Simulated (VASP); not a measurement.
Write the native input for VASP 6.6.1 that does the following.

| Quantity | Value |
| --- | --- |
| Task | single point |
| Functional | PBE |
| Dispersion | D3(BJ) |
| Potentials or basis | VASP PAW PBE potentials, release 64 (N_h, S, O_h) |
| Cutoff | 1000 eV |
| k mesh | 1 × 1 × 1 |
| Occupations | fermi-dirac, width 0.02 eV |
| Spin | no spin polarisation |
| Dipole correction | no |
| Further INCAR settings | LREAL = Auto; ALGO = Normal; EDIFF = 1e-06; NBANDS = 88 |

The structure of SN2O2 lies in POSCAR:

```
SN2O2
1.0
    9.5023080000      0.0000000000      0.0000000000
    0.0000000000      9.5023080000      0.0000000000
    0.0000000000      0.0000000000      9.5023080000
N S O
10 5 10
Direct
    0.0180166755      0.1483008128      0.2297547080
    0.0168274908      0.1839658323      0.3375600959
    0.3048206815      0.7590892655      0.5214522619
    0.1953420159      0.7797474045      0.4921646404
    0.4601934604      0.7537642434      0.9635553804
    0.4389986096      0.6585452713      0.9011179179
    0.6683007960      0.1321363189      0.4199927007
    0.6142402456      0.2347955886      0.4329790194
    0.9826875744      0.0799489977      0.7702128788
    0.9721006728      0.1199919009      0.8776815064
    0.9703116338      0.7953962343      0.1300947096
    0.6399603128      0.2354164904      0.9143462830
    0.6539253411      0.6978830827      0.3902841289
    0.2451193963      0.3899789399      0.6863595665
    0.2706816070      0.4637189197      0.2319752212
    0.9233440970      0.6869699446      0.2256399182
    0.9879494540      0.7861248025     -0.0213527072
    0.5240411066      0.2398154217      0.8122132013
    0.6268898040      0.1426811255      1.0355378925
    0.5835529642      0.5618319255      0.3617436943
    0.7501756415      0.7035553889      0.5050562453
    0.1448069248      0.4471755704      0.7869456557
    0.1978256230      0.2587897593      0.6132615360
    0.2444143044      0.6063158551      0.1975520053
    0.3406961761      0.3771399538      0.1241593095
```

These files were run (other wordings do the same):

INCAR

```
ALGO = Normal
EDIFF = 1E-6
ENCUT = 1000
GGA = PE
GGA_COMPAT = F
ISIF = 2
ISMEAR = -1
IVDW = 12
LASPH = T
LCHARG = F
LREAL = Auto
LWAVE = F
NBANDS = 88
NELM = 120
PREC = Accurate
SIGMA = 0.02
```

KPOINTS

```
k-points
0
Gamma
  1 1 1
```

Potentials or basis: VASP PAW PBE potentials, release 64 (N_h, S, O_h).

Command:

```sh
$ cat potpaw_PBE.64/N_h/POTCAR potpaw_PBE.64/S/POTCAR potpaw_PBE.64/O_h/POTCAR > POTCAR
$ mpirun -np 1 vasp_gam > vasp.out
```

It gave:

The pressure is -0.2 GPa and the largest force is 3.702 eV/Å. The dispersion energy per atom is -0.043 eV.

Caveat: the k points lie up to 0.66 Å⁻¹ apart; the atoms stand as in a frame of molecular dynamics.

It took 6.5 min on 1 thread of Intel(R) Xeon(R) Platinum 8259CL CPU @ 2.50GHz (Skylake/Cascade Lake) (shared host), peak memory 1.6 GiB.
